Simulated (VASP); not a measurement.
Here is a VASP 6.6.1 calculation.

File INCAR:

```
SYSTEM = ZnInGaO4
ALGO     = Normal         ! electronic algorithm
EDIFF    = 1E-7           ! SCF threshold, eV
EDIFFG   = -0.005         ! ionic threshold
ENCUT    = 800            ! plane-wave cutoff, eV
GGA_COMPAT= .False.      
IBRION   = 2              ! ionic algorithm
ISIF     = 3              ! what is computed and relaxed
ISMEAR   = 0              ! smearing method
KPAR     = 8            
LASPH    = .True.         ! aspherical terms in the spheres
LCHARG   = .False.        ! write CHGCAR
LREAL    = .False.        ! projectors in reciprocal space
LWAVE    = .False.        ! write WAVECAR
NELM     = 120            ! most SCF steps
NELMIN   = 4            
NSW      = 100            ! ionic steps
PREC     = Accurate       ! precision mode
SIGMA    = 0.02           ! smearing width, eV
```

The input KPOINTS:

```
k-points
0
Gamma
  9 9 9
  0 0 0
```

Contents of POSCAR:

```
ZnInGaO4
1.0
    1.6404791879      0.9471311007      8.4933665186
   -1.6404791879      0.9471311007      8.4933665186
    0.0000000000     -1.8942622014      8.4933665186
Zn In Ga O
1 1 1 4
Direct
    0.2185523426      0.2185523426      0.2185523426
    0.0027583442      0.0027583442      0.0027583442
    0.7871473236      0.7871473236      0.7871473236
    0.2949539052      0.2949539052      0.2949539052
    0.7113027445      0.7113027445      0.7113027445
    0.1213788106      0.1213788106      0.1213788106
    0.8639075294      0.8639075294      0.8639075294
```

Potentials or basis: VASP PAW LDA potentials, release 64 (Zn, In_d, Ga_d, O).

The run is started by

```bash
$ cat potpaw_LDA.64/Zn/POTCAR potpaw_LDA.64/In_d/POTCAR potpaw_LDA.64/Ga_d/POTCAR potpaw_LDA.64/O/POTCAR > POTCAR
$ mpirun -np 8 vasp_std > vasp.out
```

Q: What does it give for the space group after relaxing (to 0.1 Å)?

A: R3m (No. 160).

Q: Estimate the band gap on the k mesh.

A: 1.30 eV.

The path:
| step | energy change (eV) | largest force (eV/Å) | pressure (GPa) | volume (Å³) |
| --- | --- | --- | --- | --- |
| 1 | 0.0000 | 0.0404 | 0.94 | 79.18 |
| 2 | -0.0002 | 0.0324 | -0.92 | 79.94 |
| 3 | -0.0012 | 0.0287 | -0.05 | 79.58 |
| 4 | -0.0012 | 0.0290 | -0.01 | 79.57 |
| 5 | -0.0013 | 0.0216 | 0.00 | 79.56 |
| 6 | -0.0013 | 0.0185 | 0.01 | 79.56 |
| 7 | -0.0013 | 0.0122 | 0.00 | 79.57 |
| 8 | -0.0013 | 0.0118 | -0.01 | 79.57 |
| 9 | -0.0013 | 0.0067 | 0.00 | 79.56 |
| 10 | -0.0013 | 0.0067 | 0.01 | 79.56 |
| 11 | -0.0013 | 0.0023 | -0.02 | 79.57 |

Caveat: spin-orbit coupling is left out, which moves the levels of the heavy elements. A k mesh can miss the band edges.

Run time: the LDA cell relaxation behind this (7 atoms in its input) took 24 min of wall time on 8 MPI ranks of AMD EPYC 9R45 (Zen 5). The host was shared, so the time is rough.
